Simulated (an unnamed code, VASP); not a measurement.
**One calculation of Re, two programs**

```
CELL_PARAMETERS angstrom
2.77489 0.00000 0.00000
-1.38744 2.40312 0.00000
0.00000 0.00000 4.48413
ATOMIC_POSITIONS crystal
Re 0.33333 0.66667 0.25000
Re 0.66667 0.33333 0.75000
```

Alike in both runs: functional PBE; k mesh 18 × 18 × 10; occupations gaussian, width 0.1 eV; no spin polarisation.

The unnamed code relaxed the structure, and its values are those at the end. VASP's run is a single point on that final structure, the one shown.

```csv
,VASP,unnamed code
version,VASP 6.6.1,unnamed code
potentials or method,"VASP PAW PBE potentials, release 64 (Re)","scalar-relativistic, plane waves, PAW"
plane-wave cutoff (eV),520,420
valence electrons in the cell,14,30
```

```csv
,VASP,unnamed code,unnamed code less VASP
gap on the k mesh at the Fermi level (eV),none,none,-
pressure (GPa),-0.5,0.0,+0.54
```

A gap of «none» marks a metal or a gap that the smearing closes. With one functional, cell and mesh, what is left measures potentials, basis and numerics. VASP's potentials hold 14 valence electrons a cell and the unnamed code's 30, so a difference there can come from the potentials and not from the codes.

Spin-orbit coupling is off throughout.

Run times:

|  | unnamed code | VASP |
| --- | --- | --- |
| wall time | 33 s | not given |
| run on | 1 thread | 1 core |
| processor | Arm Neoverse V1 | Intel Xeon 8259CL |
| launch command | `dft run input.yaml --threads 1 --pin off --max-ram 2560MiB --backend cpu --events-out ev --progress --plain --runs-dir out` | `mpirun -np 1 vasp_std > vasp.out` |

Each run was timed once on a host shared with other jobs, which can slow it. The unnamed code's time covers its whole relaxation, of 5 steps. The unnamed code was a development build.
